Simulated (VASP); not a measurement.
Here is a VASP 6.6.1 calculation.

Contents of INCAR:

```
SYSTEM = TiO2
ALGO = Normal
EDIFF = 1E-7
EDIFFG = -0.01
ENCUT = 600
GGA = PE
IBRION = 2
ISIF = 3
ISMEAR = 0
LASPH = .True.
LCHARG = .False.
LREAL = .False.
LWAVE = .False.
NELM = 60
NSW = 80
PREC = Accurate
SIGMA = 0.02
```

Contents of KPOINTS:

```
k-points
0
Gamma
  12 12 4
  0 0 0
```

The input POSCAR:

```
TiO2
1.0
    2.9896136246      0.0000000000      0.0000000000
   -1.4948068123      2.5890813464      0.0000000000
    0.0000000000      0.0000000000      5.3703494501
Ti O
1 2
Direct
    0.0000000000      0.0000000000      0.0000000000
    0.3333333333      0.6666666667      0.1795427279
    0.6666666667      0.3333333333      0.8204572721
```

Potentials or basis: VASP PAW PBE potentials, release 64 (Ti_sv, O).

Run with:

```sh
$ cat potpaw_PBE.64/Ti_sv/POTCAR potpaw_PBE.64/O/POTCAR > POTCAR
$ mpirun -np 1 vasp_std > vasp.out
```

(1) Estimate the relaxed cell.

(2) What does it give for the relaxed volume?

(3) Predict the band gap on the k mesh.

## Answers

(1) a = 2.993 Å, b = 2.993 Å, c = 5.373 Å, α = 90.00°, β = 90.00°, γ = 120.00°.

(2) 13.89 Å³/atom.

(3) 2.61 eV (least direct gap 2.86 eV).

The PBE cell relaxation behind this (3 atoms in its input) needed 93 s of wall time on one MPI rank of Intel Xeon Platinum 8559C (Emerald Rapids). The host was shared with other jobs, which can slow a run.
